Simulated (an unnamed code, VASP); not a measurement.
## ZnSi2Pb2: VASP beside the unnamed code

```xyz
5
Lattice="-1.7578 1.7578 9.3369 1.7578 -1.7578 9.3369 1.7578 1.7578 -9.3369" Properties=species:S:1:pos:R:3 pbc="T T T"
Zn    0.0000    0.0000    0.0000
Si    1.7578    0.0000    4.6684
Si    0.0000    1.7578    4.6684
Pb    0.0000    0.0000   11.3014
Pb    0.0000    0.0000    7.3723
```

Alike in both runs: functional PBE; k mesh 16 × 16 × 16; occupations gaussian, width 0.1 eV; no spin polarisation.

The unnamed code relaxed the structure, and its values are those at the end. VASP's run is a single point on that final structure, the one shown.

|  | VASP | unnamed code |
| --- | --- | --- |
| version | VASP 6.6.1 | unnamed code |
| potentials or method | VASP PAW PBE potentials, release 64 (Zn, Si, Pb_d) | scalar-relativistic, plane waves, PAW |
| plane-wave cutoff (eV) | 520 | 420 |
| valence electrons in the cell | 48 | 48 |

```tsv
	VASP	unnamed code	unnamed code less VASP
gap on the k mesh at the Fermi level (eV)	none	none	-
pressure (GPa)	0.0	0.0	+0.03
```

A gap of «none» marks a metal or a gap that the smearing closes.

Neither program's run includes spin-orbit coupling.

Cost of the runs:

- unnamed code: 100 s of wall time on 1 thread of an AMD EPYC 9R45 (Zen 5), started by `dft run input.yaml --threads 1 --pin off --max-ram 2560MiB --backend cpu --events-out ev --progress --plain --runs-dir out`.

Each time is that of a single run on a host shared with other jobs, which can slow it. The unnamed code's time covers its whole relaxation, of 5 steps. The unnamed code was a development build.
